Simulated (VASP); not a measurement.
# TiMo30 (a cell with a defect) in VASP: single point with PBE

Aim: the single point of TiMo30 (a cell with a defect) with PBE.

Everything below comes from runs of VASP 6.6.1. Logs are shortened: lines on timing, memory, paths and dates and some standing lists are left out, and cuts for length are marked.

## (1) The cell of the first run

The cell holds a defect, 31 atoms: a = 8.942 Å, b = 8.942 Å, c = 8.942 Å, α = 60.00°, β = 60.00°, γ = 60.00°.

## (2) Single point, PBE

The input, INCAR:

```
SYSTEM = TiMo30
PREC = Accurate
ENCUT = 400
EDIFF = 1E-6
ISMEAR = 1
SIGMA = 0.1
LREAL = Auto
LASPH = .True.
NELM = 120
ALGO = Normal
ISIF = 2
LWAVE = .False.
LCHARG = .False.
GGA = PE
NBANDS = 237
GGA_COMPAT = .False.
```

The input, KPOINTS:

```
regular mesh
0
Gamma
  1 1 1
  0 0 0
```

The input, POSCAR:

```
TiMo30
1.0
    0.0000000000      6.3226243300      6.3226243300
    6.3226243300      0.0000000000      6.3226243300
    6.3226243300      6.3226243300      0.0000000000
Mo Ti
30 1
Direct
   -0.0013809930     -0.0020628301     -0.0017101285
    0.1246870696      0.1237507496      0.1249512004
    0.2493623562      0.2495039113      0.2492472141
   -0.0004270379     -0.0001292185      0.5008972279
    0.1254110570      0.1267381958      0.6215067976
    0.2447350846      0.2458365259      0.7563887637
    0.3774752975      0.3786241875      0.8671577203
   -0.0011053163      0.5007502162     -0.0001139558
    0.1269144675      0.6221477498      0.1269465744
    0.2449903583      0.7548129939      0.2458052098
    0.3781659917      0.8691404412      0.3784819997
    0.0063217420      0.4965507732      0.4967641340
    0.1192731785      0.6296637744      0.6287059443
    0.2526935678      0.7478384375      0.7486586666
    0.3736391531      0.8758119589      0.8745825644
    0.5002448880     -0.0006504419     -0.0000046658
    0.6210879842      0.1272477943      0.1259246095
    0.7562484738      0.2447713037      0.2445282084
    0.8672563344      0.3789331573      0.3780662705
    0.4955128340      0.0068674806      0.4963485629
    0.6307391191      0.1180304983      0.6312025342
    0.7473794509      0.2533132472      0.7484348671
    0.8752980109      0.3745532514      0.8754223264
    0.4962484463      0.4968636971      0.0077051075
    0.6280838925      0.6295513211      0.1191716383
    0.7483080210      0.7485284991      0.2533659152
    0.8741008815      0.8754076173      0.3740096480
    0.6253982988      0.6246598396      0.6261117684
    0.7504174299      0.7497556794      0.7504726285
    0.8768230897      0.8751623869      0.8772523418
    0.4386597804      0.4350264789      0.4381522380
```

Potentials or basis: VASP PAW PBE potentials, release 64 (Mo_sv, Ti_sv).

The run is started by

```
cat potpaw_PBE.64/Mo_sv/POTCAR potpaw_PBE.64/Ti_sv/POTCAR > POTCAR
mpirun -np 1 vasp_gam > vasp.out
```

OUTCAR:

```text
SYSTEM = TiMo30
   PREC = Accurate
   ENCUT = 400
   EDIFF = 1E-6
   ISMEAR = 1
   LREAL = Auto
   LASPH = .True.
   NELM = 120
   ISIF = 2
   GGA = PE

 ion  position               nearest neighbor table
   1  0.999  0.998  0.998-  30 2.67  15 2.74  27 2.74   9 2.74  23 2.75   5 2.75  17 2.76   2 2.76
                            18 3.12  10 3.12   6 3.12  14 3.16  26 3.16  22 3.17
   2  0.125  0.124  0.125-  18 2.69   6 2.69  10 2.69   3 2.74  16 2.74   4 2.74   8 2.75   1 2.76
                            15 3.15  23 3.15  27 3.15  11 3.21   7 3.21  19 3.21
   3  0.249  0.250  0.249-  17 2.71   5 2.72   9 2.72   2 2.74  11 2.78   7 2.79  19 2.79  20 3.12
                            24 3.13  12 3.13  16 3.16   4 3.16   8 3.16
   4  1.000  1.000  0.501-  21 2.69  13 2.70   5 2.73   2 2.74  30 2.75  27 2.75  11 2.76  19 2.77
                            29 3.16   3 3.16  18 3.16  10 3.16  14 3.17  22 3.17
   5  0.125  0.127  0.622-  12 2.70  20 2.70   3 2.72   4 2.73   6 2.73   1 2.75  22 2.76  14 2.77
                            30 3.16  11 3.17  15 3.17  19 3.17  23 3.17
   6  0.245  0.246  0.756-  31 2.67   2 2.69  23 2.70  15 2.70   5 2.73   7 2.75  13 2.80  21 2.82
                             1 3.12  12 3.15   8 3.15  16 3.16  20 3.16
   7  0.377  0.379  0.867-  14 2.70  22 2.70   6 2.75  24 2.76   8 2.76  16 2.77   3 2.79  28 3.12
                            13 3.14  21 3.14  17 3.18   9 3.18   2 3.21
   8  0.999  0.501  1.000-  25 2.71  13 2.71  23 2.73  30 2.73   9 2.75   2 2.75  19 2.76   7 2.76
                            29 3.15   6 3.15  18 3.15   3 3.16  14 3.17  26 3.17
   9  0.127  0.622  0.127-  24 2.70  10 2.70  12 2.70   3 2.72   1 2.74   8 2.75  14 2.76  26 2.76
[... 28 lines left out ...]
                            25 3.15   2 3.15  13 3.16  28 3.16  17 3.17   5 3.17
  24  0.496  0.497  0.008-   9 2.70  17 2.70  25 2.75   7 2.76  15 2.77  23 2.77  28 2.79   3 3.13
                            10 3.14  18 3.14  14 3.18  22 3.18  29 3.21
  25  0.628  0.630  0.119-  31 2.68  29 2.69  16 2.70   8 2.71  26 2.73  24 2.75  10 2.80  18 2.81
                            30 3.13  19 3.15  23 3.15  11 3.16  15 3.16
  26  0.748  0.749  0.253-  19 2.70  11 2.70  28 2.72  27 2.73  25 2.73  30 2.75   9 2.76  17 2.76
                             1 3.16   8 3.17  16 3.17  20 3.17  12 3.17
  27  0.874  0.875  0.374-  18 2.70  10 2.71  26 2.73   1 2.74  29 2.75   4 2.75  20 2.76  12 2.77
                             2 3.15  28 3.16  13 3.16  21 3.16   9 3.16  17 3.17
  28  0.625  0.625  0.626-  22 2.71  14 2.72  26 2.72  29 2.73  12 2.78  24 2.79  20 2.79  19 3.12
                             7 3.12  11 3.13  23 3.16  27 3.16  15 3.16
  29  0.750  0.750  0.750-  21 2.69  25 2.69  13 2.69  28 2.73  23 2.74  27 2.75  15 2.75  30 2.76
                             8 3.15  16 3.16   4 3.16  12 3.21  24 3.21  20 3.22
  30  0.877  0.875  0.877-   1 2.67   8 2.73  14 2.74  26 2.75   4 2.75  16 2.75  22 2.76  29 2.76
                            21 3.11  13 3.12  25 3.13   9 3.16   5 3.16  17 3.17
  31  0.439  0.435  0.438-   6 2.67  18 2.67  21 2.68  25 2.68  13 2.69  10 2.69

  LATTYP: Found a face centered cubic cell.
 ALAT       =    12.6452486600

  Lattice vectors:

 A1 = (   0.0000000000,   6.3226243300,   6.3226243300)
 A2 = (   6.3226243300,   0.0000000000,   6.3226243300)
 A3 = (   6.3226243300,   6.3226243300,   0.0000000000)

Analysis of symmetry for initial positions (statically):
[... 181 lines left out ...]
  Fermi-wavevector in a.u.,A,eV,Ry     =   1.553562  2.935807 32.838425  2.413556
  Thomas-Fermi vector in A             =   2.657775
   LORBIT       =      0    0 simple, 1 ext, 2 COOP (PROOUT), +10 PAW based schemes
   GGA     = PE    functional components
   LHFCALC =     F    Hartree Fock is set to
   AEXX    =    0.0000 exact exchange contribution
   IVDW    =     0    specifies the selected vdW correction
   LEPSILON=     F    determine dielectric tensor
   LRPA    =     F    only Hartree local field effects (RPA)
 non-spin polarized calculation
 Methfessel and Paxton  Order N= 1 SIGMA  =   0.10
  energy-cutoff  :      400.00
  volume of cell :      505.50
 maximum number of plane-waves:      4629
 NGX is ok and might be reduce to    60
   NGX = 29   NGY = 29   NGZ = 29

 number of electron     431.9999972 magnetization

 Free energy of the ion-electron system (eV)
  ---------------------------------------------------
  ext. energy  EPLUGINS =         0.00000000
  ---------------------------------------------------
  free energy    TOTEN  =      -344.46966519 eV

  energy without entropy =     -344.40487491  energy(sigma->0) =     -344.44806843

 E-fermi :  11.8499     XC(G=0): -13.0489

 val. band max:       11.8302130708   @ k =   0.0000   0.0000   0.0000
 cond. band min:      11.8502760296   @ k =   0.0000   0.0000   0.0000
 fundamental gap:      0.0200629588
 Fermi energy:        11.8498694886

 k-point     1 :       0.0000    0.0000    0.0000
  band No.  band energies     occupation
      1     -49.3390      2.00000
      2     -49.2350      2.00000
      3     -49.2195      2.00000
      4     -49.1923      2.00000
      5     -49.1665      2.00000
      6     -49.1378      2.00000
[... 220 lines left out ...]
    227      13.2482     -0.00000
    228      13.2671     -0.00000
 [bands above 228 left out]

------------------------ aborting loop because EDIFF is reached ----------------------------------------

  FORCE on cell =-STRESS in cart. coord.  units (eV):
  Direction    XX          YY          ZZ          XY          YZ          ZX
  --------------------------------------------------------------------------------------
  -------------------------------------------------------------------------------------
  Total      -37.1241147    -38.1312973    -36.1956554     -2.3567830     -2.3686161     -2.4123756
  in kB     -117.6642572   -120.8565057   -114.7215212     -7.4697842     -7.5072889     -7.6459840
  external PRESSURE =    -117.7474281 kB  Pullay stress =       0.0000000 kB

 VOLUME and BASIS-vectors are now :
 -----------------------------------------------------------------------------
  energy-cutoff  :      400.00
  volume of cell :      505.50
      direct lattice vectors                 reciprocal lattice vectors
     0.000000000  6.322624330  6.322624330    -0.079081086  0.079081086  0.079081086
     6.322624330  0.000000000  6.322624330     0.079081086 -0.079081086  0.079081086
     6.322624330  6.322624330  0.000000000     0.079081086  0.079081086 -0.079081086

 POSITION                                       TOTAL-FORCE (eV/Angst)
 -----------------------------------------------------------------------------------
     12.62139     12.62570     12.62347         0.013543     -0.015962      0.005182
      1.57245      1.57837      1.57078         0.004082     -0.007183      0.002618
      3.15342      3.15252      3.15414         0.007443     -0.007743      0.004460
      9.48879      9.48691     12.64173        -0.009059      0.011870      0.008901
      4.73087      4.72248      1.59425         0.004790     -0.000198      0.005701
      6.33669      6.32973      3.10170        -0.005040      0.008862      0.012072
[... 23 lines left out ...]
     11.07986     11.09036     11.07715         0.016531     -0.018575      0.006347
      5.52078      5.54375      5.52399        -0.001840     -0.010681     -0.001032
 -----------------------------------------------------------------------------------
    total drift:                               -0.002496     -0.004033      0.000122

  FREE ENERGIE OF THE ION-ELECTRON SYSTEM (eV)
  ---------------------------------------------------
  free  energy   TOTEN  =      -344.4696651891 eV

  energy  without entropy=     -344.4048749117  energy(sigma->0) =     -344.44806843
```

OSZICAR:

```text
N       E                     dE             d eps       ncg     rms          rms(c)
DAV:   1     0.795065280202E+04    0.79507E+04   -0.24691E+05   474   0.171E+03
DAV:   2     0.398375222198E+03   -0.75523E+04   -0.74020E+04   530   0.640E+02
DAV:   3    -0.303242720864E+03   -0.70162E+03   -0.66702E+03   623   0.182E+02
[... 19 lines left out ...]
DAV:  23    -0.344469653991E+03    0.44276E-03   -0.15620E-03   700   0.817E-02    0.515E-02
DAV:  24    -0.344469768241E+03   -0.11425E-03   -0.45098E-04   676   0.494E-02    0.807E-02
DAV:  25    -0.344469663663E+03    0.10458E-03   -0.48510E-04   508   0.447E-02    0.982E-03
DAV:  26    -0.344469665041E+03   -0.13774E-05   -0.23804E-05   436   0.881E-03    0.504E-03
DAV:  27    -0.344469665189E+03   -0.14825E-06   -0.31076E-06   396   0.452E-03
   1 F= -.34446967E+03 E0= -.34444807E+03  d E =-.647903E-01
```

stdout:

```text
POSCAR found type information on POSCAR MoTi
 POSCAR found :  2 types and      31 ions
 scaLAPACK will be used
 LDA part: xc-table for (Slater+PW92), standard interpolation
 POSCAR, INCAR and KPOINTS ok, starting setup
 FFT: planning ... GRIDC
 FFT: planning ... GRID_SOFT
 FFT: planning ... GRID
 WAVECAR not read
 entering main loop
```

Wall time 13 min (1 thread of Intel Xeon 8259CL, shared host); peak memory 0.49 GiB.

What came out:

```
Free energy   : -344.4697 eV
Pressure      : -11.8 GPa
Largest force : 0.040 eV/Å
```

Forces on the atoms (eV/Å):
```
Mo   0.014 -0.016  0.005
Mo   0.004 -0.007  0.003
Mo   0.007 -0.008  0.004
Mo  -0.009  0.012  0.009
Mo   0.005  0.000  0.006
Mo  -0.005  0.009  0.012
Mo  -0.012 -0.009  0.006
Mo  -0.009  0.000 -0.003
Mo  -0.008  0.011 -0.009
Mo  -0.012 -0.025 -0.007
Mo  -0.009  0.009 -0.009
Mo  -0.003  0.012  0.010
Mo   0.004  0.017 -0.002
Mo  -0.005  0.008  0.002
Mo  -0.007  0.007 -0.003
Mo   0.010  0.011 -0.003
Mo   0.005  0.005  0.007
Mo   0.025  0.008 -0.002
Mo   0.006 -0.006 -0.010
Mo  -0.006  0.015 -0.003
Mo   0.008 -0.037  0.012
Mo  -0.011 -0.005 -0.009
Mo  -0.005 -0.001 -0.002
Mo   0.006  0.012  0.000
Mo  -0.002  0.019 -0.007
Mo  -0.002  0.004 -0.005
Mo  -0.006  0.008 -0.005
Mo  -0.005 -0.023 -0.008
Mo   0.008  0.000  0.005
Mo   0.017 -0.019  0.006
Ti  -0.002 -0.011 -0.001
```

Stress tensor (GPa, compression positive):
```
-11.77  -0.75  -0.76
 -0.75 -12.09  -0.75
 -0.76  -0.75 -11.47
```

Levels at points of the mesh, in eV from the Fermi level:
| k point | band 212 | band 213 | band 214 | band 215 | band 216 | band 217 | band 218 | band 219 | band 220 | band 221 |
| --- | --- | --- | --- | --- | --- | --- | --- | --- | --- | --- |
| (0.00, 0.00, 0.00) | -0.55 | -0.52 | -0.35 | -0.05 | -0.02 | 0.00 | 0.22 | 0.55 | 0.56 | 0.69 |

Caveat: the k points lie up to 0.86 Å⁻¹ apart, too coarse for converged energies, forces and pressures.
